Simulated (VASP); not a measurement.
Here is a VASP 6.6.1 calculation.

The input POSCAR:

```
AlN
1.0
    3.1130000000      0.0000000000      0.0000000000
   -1.5565000000      2.6959370820      0.0000000000
    0.0000000000      0.0000000000      4.9810000000
Al N
2 2
Direct
    0.3333333333      0.6666666667     -0.0009063298
    0.6666666667      0.3333333333      0.4990936702
    0.3333333333      0.6666666667      0.3809063298
    0.6666666667      0.3333333333      0.8809063298
```

The input INCAR.step1:

```
  PREC = Accurate
  ENCUT = 520
  ISMEAR = 0
  SIGMA = 0.02
  LREAL = F
  LASPH = T
  NELM = 80
  NBANDS = 16
  GGA = PE
  ALGO = Normal
  EDIFF = 1E-4
  LWAVE = T
  LCHARG = F
```

Contents of INCAR.step2:

```
  PREC = Accurate
  ENCUT = 520
  EDIFF = 1E-6
  ISMEAR = 0
  SIGMA = 0.02
  LREAL = F
  LASPH = T
  NELM = 80
  ALGO = Normal
  ISIF = 2
  LWAVE = F
  LCHARG = F
  METAGGA = R2SCAN
  LMIXTAU = T
  NBANDS = 16
  ISTART = 1
```

The input KPOINTS:

```
regular mesh
0
Gamma
  12 12 6
```

Potentials or basis: VASP PAW PBE potentials, release 64 (Al, N).

The run is started by

```bash
$ cat potpaw_PBE.64/Al/POTCAR potpaw_PBE.64/N/POTCAR > POTCAR
$ cp INCAR.step1 INCAR
$ mpirun -np 1 vasp_std > vasp.out
$ cp INCAR.step2 INCAR
$ mpirun -np 1 vasp_std > vasp.out
```

Question: Predict the pressure.

Answer: -1.4 GPa.

Question: What does it give for the largest force?

Answer: 0.004 eV/Å.

Forces on the atoms (eV/Å):
```
Al   0.000  0.000 -0.004
Al   0.000  0.000 -0.004
N    0.000  0.000  0.004
N    0.000  0.000  0.004
```

Caveat: the PAW data sets were made with another functional, which shifts forces and pressure a little.

Cost: the r2SCAN single point behind this (4 atoms in its input) took 76 s of wall time on one MPI rank of Intel Xeon 8481C. The host was shared, so the time is rough.
